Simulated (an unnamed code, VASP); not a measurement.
# One calculation of CaV, two programs

POSCAR

```
CaV
1.0
    0.0000000000      2.7250170000      2.7250170000
    2.7250170000      0.0000000000      2.7250170000
    2.7250170000      2.7250170000      0.0000000000
Ca V
1 1
Direct
    0.0000000000      0.0000000000      0.0000000000
    0.5000000000      0.5000000000      0.5000000000
```

INCAR.step1

```
ALGO     = Normal         # electronic algorithm
EDIFF    = 1E-5           # SCF threshold, eV
ENCUT    = 550            # plane-wave cutoff, eV
GGA      = PE             # functional
GGA_COMPAT= False        
ISMEAR   = 0              # smearing method
LASPH    = True           # aspherical terms in the spheres
LCHARG   = False          # write CHGCAR
LDAU     = True           # DFT+U
LDAUJ    = 0 0          
LDAUL    = -1 2           # shell
LDAUTYPE = 2            
LDAUU    = 0 3.58         # U, eV
LMAXMIX  = 4              # l up to which the mixer works
LREAL    = False          # projectors in reciprocal space
LWAVE    = True           # write WAVECAR
NBANDS   = 18             # bands
NELM     = 200            # most SCF steps
PREC     = Accurate       # precision mode
SIGMA    = 0.07           # smearing width, eV
```

The input INCAR.step2:

```
ALGO     = Normal         # electronic algorithm
EDIFF    = 1E-6           # SCF threshold, eV
ENCUT    = 550            # plane-wave cutoff, eV
GGA_COMPAT= False        
ISIF     = 2              # what is computed and relaxed
ISMEAR   = 0              # smearing method
ISTART   = 1            
LASPH    = True           # aspherical terms in the spheres
LCHARG   = False          # write CHGCAR
LDAU     = True           # DFT+U
LDAUJ    = 0 0          
LDAUL    = -1 2           # shell
LDAUPRINT= 1            
LDAUTYPE = 2            
LDAUU    = 0 3.58         # U, eV
LMAXMIX  = 4              # l up to which the mixer works
LMIXTAU  = True         
LREAL    = False          # projectors in reciprocal space
LWAVE    = False          # write WAVECAR
METAGGA  = R2SCAN         # meta-GGA
NBANDS   = 18             # bands
NELM     = 200            # most SCF steps
PREC     = Accurate       # precision mode
SIGMA    = 0.07           # smearing width, eV
```

Contents of KPOINTS:

```
k-points
0
Gamma
  6 6 6
```

Input for the unnamed code:

```yaml
crystal:
  lattice:
    - [0.0, 2.725017, 2.725017]
    - [2.725017, 0.0, 2.725017]
    - [2.725017, 2.725017, 0.0]
  atoms:
    - { symbol: Ca, position: [0.0, 0.0, 0.0] }
    - { symbol: V, position: [0.5, 0.5, 0.5] }
  symmetry: { tolerance: 0.0003 }
kpoints:
  mp_grid: { grid: [6, 6, 6], shift: [0, 0, 0] }
magnetization:
  spin_polarized: false
scf:
  occupations: { method: gaussian, width: 0.07 }
  initial_density: { chi_scale: 0.0 }
hamiltonian:
  pseudopotentials: { kind: paw }
  xc: r2scan
  hubbard:
    projectors: all-electron-ortho-atomic
    sites: [{ species: V, l: d, u_eff: 3.58 }]
basis:
  ecutwfc: 500
  ecutrho_ratio: 6
output:
  forces: true
  stress: true
  eigenvalues: true
```

Alike in both runs: task single point; functional r2SCAN; k mesh 6 × 6 × 6; occupations gaussian, width 0.07 eV; no spin polarisation; Hubbard terms V d U = 3.58 eV.

```csv
,VASP,unnamed code
version,VASP 6.6.1,unnamed code
potentials or method,"VASP PAW PBE potentials, release 64 (Ca_sv, V_sv)",PAW plane waves
plane-wave cutoff (eV),550,500
valence electrons in the cell,23,23
```

```tsv
	VASP	unnamed code	unnamed code less VASP
gap on the k mesh at the Fermi level (eV)	none	none	-
pressure (GPa)	17.9	13.9	-4.06
```

VASP's potentials were made for PBE, not for r2SCAN. The programs project onto different local orbitals, so the same U acts differently, and such runs can settle in different states. A gap of «none» marks a metal or a gap that the smearing closes. The unnamed code's warnings: filled band counts differ across k points, negative dielectric reading.

Cost of the runs:

- unnamed code: 16 s of wall time on 1 thread of an Arm Neoverse V1, started by `dft run input.yaml --threads 1 --pin off --max-ram 2560MiB --backend cpu --events-out ev --progress --plain --runs-dir out`.

Each run was timed once on a host shared with other jobs, which can slow it. A run may also have computed things that aren't shown. The unnamed code was a development build.
